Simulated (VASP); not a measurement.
A run of VASP 6.6.1 is set up as follows.

INCAR

```
PREC = Accurate
ENCUT = 520
EDIFF = 1E-8
ISMEAR = -1
SIGMA = 0.02
LREAL = False
LASPH = True
NELM = 120
ALGO = Normal
ISIF = 2
LWAVE = False
LCHARG = False
GGA = PS
LEFG = True
NBANDS = 15
GGA_COMPAT = False
```

The input KPOINTS:

```
regular mesh
0
Gamma
  12 12 10
```

Contents of POSCAR:

```
TaN
1.0
    2.8792388812      0.0000000000      0.0000000000
   -1.4396194406      2.4934940148      0.0000000000
    0.0000000000      0.0000000000      2.8830000000
Ta N
1 1
Direct
    0.3333333333      0.6666666667      0.5000000000
    0.0000000000      0.0000000000      0.0000000000
```

Potentials or basis: VASP PAW PBE potentials, release 64 (Ta_pv, N).

Launch:

```sh
$ cat potpaw_PBE.64/Ta_pv/POTCAR potpaw_PBE.64/N/POTCAR > POTCAR
$ mpirun -np 1 vasp_std > vasp.out
```

Question: Estimate the band gap on the k mesh.

Answer: Zero (bands 8 and 9 overlap by 0.43 eV).

Question: Estimate the pressure.

Answer: 10.7 GPa.

Electric field gradients, principal values (V/Å²):
```csv
atom,least,middle,greatest (by size)
1 Ta,-13.263,-13.264,26.527
2 N,-1.572,-1.573,3.144
```

Caveat: the cell differs from its parent crystal (equal xx and yy strain of -2 %); the stress differs along the axes, from 3 to 15 GPa; without QUAD_EFG the Cq values of the log hold for a quadrupole moment of 1 mb, not for the nuclei; the PAW data sets were made with another functional, which shifts forces and pressure a little; spin-orbit coupling is left out, which moves the levels of the heavy elements.

Time and hardware: the VASP run behind this (2 atoms in its input) needed 41 s (wall time) on one MPI rank of AMD EPYC (Zen 4). The host was shared with other jobs.
